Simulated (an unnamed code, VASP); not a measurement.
# One calculation of C, two programs

The input INCAR:

```
  PREC = Accurate
  ENCUT = 520
  EDIFF = 1E-7
  ISMEAR = 0
  SIGMA = 0.05
  LREAL = False
  LASPH = True
  NELM = 80
  ALGO = Normal
  ISIF = 2
  LWAVE = False
  LCHARG = False
  NBANDS = 26
```

The input KPOINTS:

```
Automatic mesh
0
Gamma
  12 12 4
```

Contents of POSCAR:

```
C
1.0
    2.4606208111      0.0000000000      0.0000000000
   -1.2303104055      2.1309601315      0.0000000000
    0.0000000000      0.0000000000      8.4056584863
C
8
Direct
    0.0000000000      0.0000000000      0.0973191510
    0.0000000000      0.0000000000      0.5973191510
    0.0000000000      0.0000000000      0.4026808490
    0.0000000000      0.0000000000      0.9026808490
    0.3333333333      0.6666666667      0.1521368824
    0.6666666667      0.3333333333      0.6521368824
    0.3333333333      0.6666666667      0.3478631176
    0.6666666667      0.3333333333      0.8478631176
```

Input for the unnamed code:

```yaml
crystal:
  lattice:
    - [2.4606208111, 0.0, 0.0]
    - [-1.2303104055, 2.1309601315, 0.0]
    - [0.0, 0.0, 8.4056584863]
  atoms:
    - { symbol: C, position: [0.0, 0.0, 0.097319151] }
    - { symbol: C, position: [0.0, 0.0, 0.597319151] }
    - { symbol: C, position: [0.0, 0.0, 0.402680849] }
    - { symbol: C, position: [0.0, 0.0, 0.902680849] }
    - { symbol: C, position: [0.3333333333, 0.6666666667, 0.1521368824] }
    - { symbol: C, position: [0.6666666667, 0.3333333333, 0.6521368824] }
    - { symbol: C, position: [0.3333333333, 0.6666666667, 0.3478631176] }
    - { symbol: C, position: [0.6666666667, 0.3333333333, 0.8478631176] }
basis:
  ecutwfc: 520.0
kpoints:
  mp_grid: { grid: [12, 12, 4] }
hamiltonian:
  xc: lda
  pseudopotentials: { kind: paw, paw: { folder: soft_1 } }
scf:
  occupations: { method: gaussian, width: 0.05 }
output:
  forces: true
  stress: true
  eigenvalues: true
```

Change from the starting cell: mode 21 frozen in at +0.036 Å, strain +e along z and -e/2 along x and y +0.0233.

Alike in both runs: task single point; functional LDA; k mesh 12 × 12 × 4; occupations gaussian, width 0.05 eV; no spin polarisation.

```csv
,VASP,unnamed code
version,VASP 6.6.1,unnamed code
potentials or method,"VASP PAW LDA potentials, release 64 (C), cutoff 520 eV","scalar-relativistic, plane waves, PAW"
valence electrons in the cell,32,32
```

The unnamed code gave:

| Property | Result |
| --- | --- |
| gap on the k mesh at the Fermi level (eV) | 2.70 |
| least direct gap on the mesh (eV) | 2.70 |
| pressure (GPa) | 4.7 |
| traceless stress, the component that is largest in VASP (GPa) | -26.74 |
| rms of the force components (eV/Å) | 1.160 |

**Question.** Which values does VASP return?

**Answer.** gap on the k mesh at the Fermi level (eV): 2.71; least direct gap on the mesh (eV): 2.71; pressure (GPa): 6.4; traceless stress, the component that is largest in VASP (GPa): -27.20; rms of the force components (eV/Å): 1.174.

LDA's correlation is that of Perdew and Zunger in VASP and of Perdew and Wang (1992) in the unnamed code. Atom by atom the forces differ by 0.014 eV/Å (rms over components).

Run times:

- unnamed code: 4.1 s of wall time on 2 threads of an Arm Neoverse N1, started by `dft run input.yaml --threads 2 --pin off --max-ram 4096MiB --backend cpu --events-out ev --progress --plain --runs-dir out`.

Each time is that of a single run on a host shared with other jobs, which can slow it. A time includes anything else that the run computed. The unnamed code was a development build. These times show the scale of the cost.
